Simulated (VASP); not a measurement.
# InGaO (C2/m) in VASP: single point with PBE

Aim: the single point of InGaO with PBE.

Program: VASP 6.6.1. These are calculated values, not measurements. Logs are shortened: lines on timing, memory, paths and dates and some standing lists are left out, and cuts for length are marked.

## Step 1: The cell of the first run

The structure is monoclinic, space group C2/m (No. 12). Conventional cell: a = 4.671 Å, b = 4.614 Å, c = 5.338 Å, α = 90.00°, β = 106.81°, γ = 90.00°. Within 3.0 Å of In (site symmetry 2/m) lie 4 O at 2.31 to 2.34 Å and 2 Ga at 3.00 Å. Ga (site symmetry 2/m) has 2 O at 2.67 Å and 6 In at 3.00 to 3.53 Å and 4 Ga at 3.28 Å within 3.6 Å. Within 3.0 Å of O (site symmetry 2/m) lie 4 In at 2.31 to 2.34 Å and 2 Ga at 2.67 Å.

The cell was generated, and may not be a known phase.

## Step 2: Single point, PBE

File INCAR:

```
SYSTEM = InGaO
ALGO     = Normal         ! electronic algorithm
EDIFF    = 1E-6           ! SCF threshold, eV
ENCUT    = 600            ! plane-wave cutoff, eV
GGA      = PE             ! functional
GGA_COMPAT= .FALSE.      
ISIF     = 2              ! what is computed and relaxed
ISMEAR   = 0              ! smearing method
LASPH    = .TRUE.         ! aspherical terms in the spheres
LCHARG   = .FALSE.        ! write CHGCAR
LREAL    = .FALSE.        ! projectors in reciprocal space
LWAVE    = .FALSE.        ! write WAVECAR
NBANDS   = 23             ! bands
NELM     = 120            ! most SCF steps
PREC     = Accurate       ! precision mode
SIGMA    = 0.15           ! smearing width, eV
```

File KPOINTS:

```
k-points
0
G
  5 5 3
  0 0 0
```

File POSCAR:

```
InGaO
1.0
    2.3271915033     -2.3071576742     -0.1953984178
    2.3271915033      2.3071576742     -0.1953984178
   -1.1110187349      0.0000000000      5.2215542021
In Ga O
1 1 1
Direct
    0.0000000000      0.0000000000      0.5000000000
    0.5000000000      0.5000000000      0.0000000000
    0.5000000000      0.5000000000      0.5000000000
```

Potentials or basis: VASP PAW PBE potentials, release 64 (In_d, Ga_d, O).

Run with:

```
cat potpaw_PBE.64/In_d/POTCAR potpaw_PBE.64/Ga_d/POTCAR potpaw_PBE.64/O/POTCAR > POTCAR
mpirun -np 1 vasp_std > vasp.out
```

OUTCAR:

```text
SYSTEM = InGaO
   EDIFF = 1E-6
   ENCUT = 600
   GGA = PE
   ISIF = 2
   ISMEAR = 0
   LASPH = .TRUE.
   LREAL = .FALSE.
   NELM = 120
   PREC = Accurate

 ion  position               nearest neighbor table
   1  0.000  0.000  0.500-   3 2.31   3 2.31   3 2.34   3 2.34   2 3.00   2 3.00
   2  0.500  0.500  0.000-   1 3.00   1 3.00
   3  0.500  0.500  0.500-   1 2.31   1 2.31   1 2.34   1 2.34

  LATTYP: Found a base centered monoclinic cell.
 ALAT       =     4.6707604669
 B/A-ratio  =     0.9879152188
 C/A-ratio  =     1.1429497731
 COS(beta)  =    -0.2892235976

  Lattice vectors:

 A1 = (   2.3271915033,  -2.3071576742,  -0.1953984178)
 A2 = (   2.3271915033,   2.3071576742,  -0.1953984178)
 A3 = (  -1.1110187349,   0.0000000000,   5.2215542021)

Analysis of symmetry for initial positions (statically):
=====================================================================
 Subroutine PRICEL returns:
 Original cell was already a primitive cell.

 Routine SETGRP: Setting up the symmetry group for a
 base centered monoclinic supercell.

 Subroutine GETGRP returns: Found  4 space group operations
 (whereof  4 operations were pure point group operations)
 out of a pool of  4 trial point group operations.

The static configuration has the point symmetry C_2h.

Analysis of symmetry for dynamics (positions and initial velocities):
=====================================================================
 Subroutine PRICEL returns:
 Original cell was already a primitive cell.

 Routine SETGRP: Setting up the symmetry group for a
 base centered monoclinic supercell.

 Subroutine GETGRP returns: Found  4 space group operations
 (whereof  4 operations were pure point group operations)
 out of a pool of  4 trial point group operations.

The dynamic configuration has the point symmetry C_2h.

 Subroutine INISYM returns: Found  4 space group operations
 (whereof  4 operations are pure point group operations),
 and found     1 'primitive' translations

----------------------------------------------------------------------------------------

                                     Primitive cell

  volume of cell :      55.0694

  direct lattice vectors                    reciprocal lattice vectors
     2.327191503 -2.307157674 -0.195398418     0.218759454 -0.216716874  0.046546649
     2.327191503  2.307157674 -0.195398418     0.218759454  0.216716874  0.046546649
    -1.111018735  0.000000000  5.221554202     0.016372616  0.000000000  0.194997551

  length of vectors
     3.282830694  3.282830694  5.338444616     0.311429756  0.311429756  0.195683693

  position of ions in fractional coordinates (direct lattice)
     0.000000000  0.000000000  0.500000000
     0.500000000  0.500000000  1.000000000
     0.500000000  0.500000000  0.500000000

  ion indices of the primitive-cell ions
   primitive index   ion index
                 1           1
                 2           2
                 3           3

----------------------------------------------------------------------------------------

 KPOINTS: k-points

Automatic generation of k-mesh.
 Grid dimensions read from file:
 generate k-points for:    5    5    3

 Generating k-lattice:

  Cartesian coordinates                     Fractional coordinates (reciprocal lattice)
     0.043751891 -0.043343375  0.009309330     0.200000000 -0.000000000  0.000000000
     0.043751891  0.043343375  0.009309330    -0.000000000  0.200000000  0.000000000
     0.005457539  0.000000000  0.064999184    -0.000000000 -0.000000000  0.333333333

  Length of vectors
     0.062285951  0.062285951  0.065227898

  Shift w.r.t. Gamma in fractional coordinates (k-lattice)
     0.000000000  0.000000000  0.000000000

 Subroutine IBZKPT returns following result:
 ===========================================

 Found     24 irreducible k-points:

 Following reciprocal coordinates:
            Coordinates               Weight
  0.000000  0.000000  0.000000      1.000000
  0.200000 -0.000000  0.000000      4.000000
  0.400000  0.000000  0.000000      4.000000
  0.200000  0.200000  0.000000      2.000000
  0.400000  0.200000  0.000000      4.000000
 -0.400000  0.200000 -0.000000      4.000000
[... 16 lines left out ...]
 -0.200000 -0.400000  0.333333      4.000000
 -0.200000 -0.200000  0.333333      2.000000
   k-points           NKPTS =     24   k-points in BZ     NKDIM =     24   number of bands    NBANDS=     23
   number of dos      NEDOS =    301   number of ions     NIONS =      3
   total plane-waves  NPLWV =  37632
   dimension x,y,z NGX =    28 NGY =   28 NGZ =   48
   dimension x,y,z NGXF=    56 NGYF=   56 NGZF=   96
   ions per type =               1   1   1
   NGX,Y,Z   is equivalent  to a cutoff of  14.18, 14.18, 14.95 a.u.
   NGXF,Y,Z  is equivalent  to a cutoff of  28.36, 28.36, 29.90 a.u.
 SYSTEM =  InGaO
   PREC   = accura    normal or accurate (medium, high low for compatibility)
   ISTART =      0    job   : 0-new  1-cont  2-samecut
   ICHARG =      2    charge: 1-file 2-atom 10-const
   ISPIN  =      1    spin polarized calculation?
   LNONCOLLINEAR =      F non collinear calculations
   LSORBIT =      F    spin-orbit coupling
   LASPH  =      T    aspherical Exc in radial PAW
   ENCUT  =  600.0 eV  44.10 Ry    6.64 a.u.   6.56  6.56 10.66*2*pi/ulx,y,z
   NELM   =    120;   NELMIN=  2; NELMDL= -5     # of ELM steps
   EDIFF  = 0.1E-05   stopping-criterion for ELM
   LREAL  =      F    real-space projection
   EDIFFG = 0.1E-04   stopping-criterion for IOM
   NSW    =      0    number of steps for IOM
   IBRION =     -1    ionic relax: 0-MD 1-quasi-New 2-CG
   NFREE  =      0    steps in history (QN), initial steepest desc. (CG)
   ISIF   =      2    stress and relaxation
   ISYM   =      2    0-nonsym 1-usesym 2-fastsym
   POTIM  = 0.5000    time-step for ionic-motion
   TEBEG  =    0.0;   TEEND  =   0.0 temperature during run
   PSTRESS=    0.0 pullay stress
   NELECT =      32.0000    total number of electrons
   NUPDOWN=      -1.0000    fix difference up-down
   EMIN   =  10.00;   EMAX   =-10.00  energy-range for DOS
   EFERMI =   0.00;   METHOD = LEGACY
   ISMEAR =     0;   SIGMA  =   0.15  broadening in eV -4-tet -1-fermi 0-gaus
   EFERMI_NEDOS =   21; number of points for ismear=-14 and -15
   IALGO  =     38    algorithm
   IMIX   =      4    mixing-type and parameters
     AMIX     =   0.40;   BMIX     =  1.00
     AMIX_MAG =   1.60;   BMIX_MAG =  1.00
  volume/ion in A,a.u.               =      18.36       123.88
  Fermi-wavevector in a.u.,A,eV,Ry     =   1.366118  2.581588 25.392243  1.866277
  Thomas-Fermi vector in A             =   2.492286
   LORBIT       =      0    0 simple, 1 ext, 2 COOP (PROOUT), +10 PAW based schemes
   GGA     = PE    functional components
   LHFCALC =     F    Hartree Fock is set to
   AEXX    =    0.0000 exact exchange contribution
   IVDW    =     0    specifies the selected vdW correction
   LEPSILON=     F    determine dielectric tensor
   LRPA    =     F    only Hartree local field effects (RPA)
 non-spin polarized calculation
 Gauss-broadening in eV      SIGMA  =   0.15
  energy-cutoff  :      600.00
  volume of cell :       55.07
 maximum number of plane-waves:      1859
 NGX is ok and might be reduce to    28
   NGX = 13   NGY = 13   NGZ = 21

 number of electron      31.9999997 magnetization

 Free energy of the ion-electron system (eV)
  ---------------------------------------------------
  ext. energy  EPLUGINS =         0.00000000
  ---------------------------------------------------
  free energy    TOTEN  =       -11.79120385 eV

  energy without entropy =      -11.78280805  energy(sigma->0) =      -11.78700595

 E-fermi :   5.8183     XC(G=0): -10.3917

 val. band max:        5.7758150493   @ k =   0.2000   0.2000   0.0000
 cond. band min:       5.8288668767   @ k =   0.4000   0.4000   0.3333
 fundamental gap:      0.0530518274
 Fermi energy:         5.8182549160

 k-point     1 :       0.0000    0.0000    0.0000
  band No.  band energies     occupation
      1     -13.2923      2.00000
      2      -9.0941      2.00000
      3      -9.0695      2.00000
      4      -9.0655      2.00000
      5      -8.9908      2.00000
      6      -8.9350      2.00000
[... 15 lines left out ...]
     22      15.0331      0.00000
     23      15.7271      0.00000

 k-point     2 :       0.2000   -0.0000    0.0000
  band No.  band energies     occupation
      1     -13.1043      2.00000
      2      -9.0735      2.00000
      3      -9.0488      2.00000
      4      -9.0283      2.00000
      5      -8.9887      2.00000
      6      -8.9269      2.00000
[... 15 lines left out ...]
     22      15.5476      0.00000
     23      16.0463      0.00000

 k-point     3 :       0.4000    0.0000    0.0000
  band No.  band energies     occupation
      1     -12.7607      2.00000
      2      -9.0473      2.00000
      3      -9.0297      2.00000
      4      -9.0067      2.00000
      5      -8.9839      2.00000
      6      -8.9498      2.00000
[... 15 lines left out ...]
     22      14.3914      0.00000
     23      16.9009      0.00000

 k-point     4 :       0.2000    0.2000    0.0000
  band No.  band energies     occupation
      1     -13.0220      2.00000
      2      -9.0463      2.00000
      3      -9.0201      2.00000
      4      -8.9885      2.00000
      5      -8.9845      2.00000
      6      -8.9343      2.00000
[... 15 lines left out ...]
     22      14.2153      0.00000
     23      16.6535      0.00000

 k-point     5 :       0.4000    0.2000    0.0000
  band No.  band energies     occupation
      1     -12.8671      2.00000
      2      -9.0554      2.00000
      3      -9.0270      2.00000
      4      -9.0078      2.00000
      5      -8.9660      2.00000
      6      -8.9370      2.00000
[... 15 lines left out ...]
     22      14.2270      0.00000
     23      14.5309      0.00000

 k-point     6 :      -0.4000    0.2000   -0.0000
  band No.  band energies     occupation
      1     -12.8505      2.00000
      2      -9.0959      2.00000
      3      -9.0515      2.00000
      4      -9.0052      2.00000
      5      -8.9796      2.00000
      6      -8.9467      2.00000
[... 15 lines left out ...]
     22      14.2336      0.00000
     23      15.4014      0.00000

 k-point     7 :      -0.2000    0.2000    0.0000
  band No.  band energies     occupation
      1     -12.9971      2.00000
      2      -9.1130      2.00000
      3      -9.0367      2.00000
      4      -9.0030      2.00000
      5      -8.9955      2.00000
      6      -8.9498      2.00000
[... 353 lines left out ...]
     22      12.3259      0.00000
     23      14.2950      0.00000

 k-point    21 :      -0.2000    0.4000    0.3333
  band No.  band energies     occupation
      1     -12.8363      2.00000
      2      -9.0483      2.00000
      3      -9.0259      2.00000
      4      -8.9950      2.00000
      5      -8.9627      2.00000
      6      -8.9472      2.00000
[... 15 lines left out ...]
     22      13.8576      0.00000
     23      14.8600      0.00000

 k-point    22 :      -0.4000   -0.4000    0.3333
  band No.  band energies     occupation
      1     -12.9973      2.00000
      2      -9.0465      2.00000
      3      -9.0323      2.00000
      4      -8.9964      2.00000
      5      -8.9652      2.00000
      6      -8.9047      2.00000
[... 15 lines left out ...]
     22      12.3386      0.00000
     23      14.1211      0.00000

 k-point    23 :      -0.2000   -0.4000    0.3333
  band No.  band energies     occupation
      1     -12.8547      2.00000
      2      -9.0662      2.00000
      3      -9.0458      2.00000
      4      -9.0142      2.00000
      5      -8.9781      2.00000
      6      -8.9595      2.00000
[... 15 lines left out ...]
     22      14.1146      0.00000
     23      15.4507      0.00000

 k-point    24 :      -0.2000   -0.2000    0.3333
  band No.  band energies     occupation
      1     -13.0093      2.00000
      2      -9.1020      2.00000
      3      -9.0406      2.00000
      4      -9.0201      2.00000
      5      -9.0017      2.00000
      6      -8.9558      2.00000
[... 15 lines left out ...]
     22      16.5653      0.00000
     23      17.6670      0.00000

------------------------ aborting loop because EDIFF is reached ----------------------------------------

  FORCE on cell =-STRESS in cart. coord.  units (eV):
  Direction    XX          YY          ZZ          XY          YZ          ZX
  --------------------------------------------------------------------------------------
  -------------------------------------------------------------------------------------
  Total       -0.0000259      0.1001797      0.0171307      0.0000000      0.0000000     -0.0028704
  in kB       -0.0007528      2.9146073      0.4983961      0.0000000      0.0000000     -0.0835101
  external PRESSURE =       1.1374169 kB  Pullay stress =       0.0000000 kB

 VOLUME and BASIS-vectors are now :
 -----------------------------------------------------------------------------
  energy-cutoff  :      600.00
  volume of cell :       55.07
      direct lattice vectors                 reciprocal lattice vectors
     2.327191503 -2.307157674 -0.195398418     0.218759454 -0.216716874  0.046546649
     2.327191503  2.307157674 -0.195398418     0.218759454  0.216716874  0.046546649
    -1.111018735  0.000000000  5.221554202     0.016372616  0.000000000  0.194997551

 POSITION                                       TOTAL-FORCE (eV/Angst)
 -----------------------------------------------------------------------------------
     -0.55551      0.00000      2.61078        -0.000000      0.000000     -0.000000
      2.32719      0.00000     -0.19540         0.000000     -0.000000      0.000000
      1.77168      0.00000      2.41538        -0.000000      0.000000     -0.000000
 -----------------------------------------------------------------------------------
    total drift:                                0.000000      0.000000      0.000000

  FREE ENERGIE OF THE ION-ELECTRON SYSTEM (eV)
  ---------------------------------------------------
  free  energy   TOTEN  =       -11.7912038508 eV

  energy  without entropy=      -11.7828080467  energy(sigma->0) =      -11.78700595
```

Run time: 40 s. Hardware: 1 thread of Intel Xeon 8481C, shared host; peak memory 0.2 GiB.

Results:

```
Free energy            : -11.7912 eV
Pressure               : 0.1 GPa
Band gap on the k mesh : zero (bands 16 and 17 overlap by 0.59 eV)
```

Levels at points of the mesh, in eV from the Fermi level:
```csv
k point,band 12,band 13,band 14,band 15,band 16,band 17,band 18,band 19,band 20,band 21
"(0.00, 0.00, 0.00)",-7.41,-5.38,-4.11,-4.01,-1.66,0.99,5.74,6.30,8.26,9.07
```

Caveat: the k points lie up to 0.41 Å⁻¹ apart, too coarse for converged energies and pressures of a metal; spin-orbit coupling is left out, which moves the levels of the heavy elements.

The gap in the log of VASP goes by the Fermi energy; the results here count the filled bands.